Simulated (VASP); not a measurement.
Ti:

```
CELL_PARAMETERS angstrom
2.95000 0.00000 0.00000
-1.47500 2.55477 0.00000
0.00000 0.00000 4.68000
ATOMIC_POSITIONS crystal
Ti 0.33333 0.66667 0.25000
Ti 0.66667 0.33333 0.75000
```

| Property | Result |
| --- | --- |
| Program | VASP 6.6.1 |
| Task | relaxation of cell and atoms |
| Functional | PBEsol |
| Potentials or basis | VASP PAW PBE potentials, release 64 (Ti_sv) |
| Cutoff | 500 eV |
| k mesh | 10 × 10 × 5 |
| Occupations | methfessel-paxton, width 0.05 eV |
| Spin | no spin polarisation |

At the start: pressure -6.1 GPa; volume 17.64 Å³/atom.

Question: How do energy, volume and symmetry change on relaxing?

Answer: Over 3 steps the energy falls by 19.0 meV/atom and the volume is 16.67 Å³/atom (-5.4 %); space group P6_3/mmc (No. 194, to 0.1 Å) before and after.

Step by step:
```tsv
step	energy change (eV)	largest force (eV/Å)	pressure (GPa)	volume (Å³)
1	0.0000	0.0000	-6.07	35.27
2	-0.0161	0.0000	5.23	31.97
3	-0.0380	0.0000	-0.02	33.35
```

Final structure:
```yaml
crystal:
  lattice:
    - [2.89709, 0.00000, 0.00000]
    - [-1.44855, 2.50896, 0.00000]
    - [0.00000, 0.00000, 4.58814]
  atoms:
    - { symbol: Ti, position: [0.33333, 0.66667, 0.25000] }
    - { symbol: Ti, position: [0.66667, 0.33333, 0.75000] }
```

Caveat: the PAW data sets were made with another functional, which shifts forces and pressure a little.

Run time: the PBEsol cell relaxation behind this (2 atoms in its input) took 63 s on one MPI rank of Intel Xeon 8481C. Launch command: `mpirun -np 1 vasp_std > vasp.out`. The host was shared with other jobs, which can slow a run.
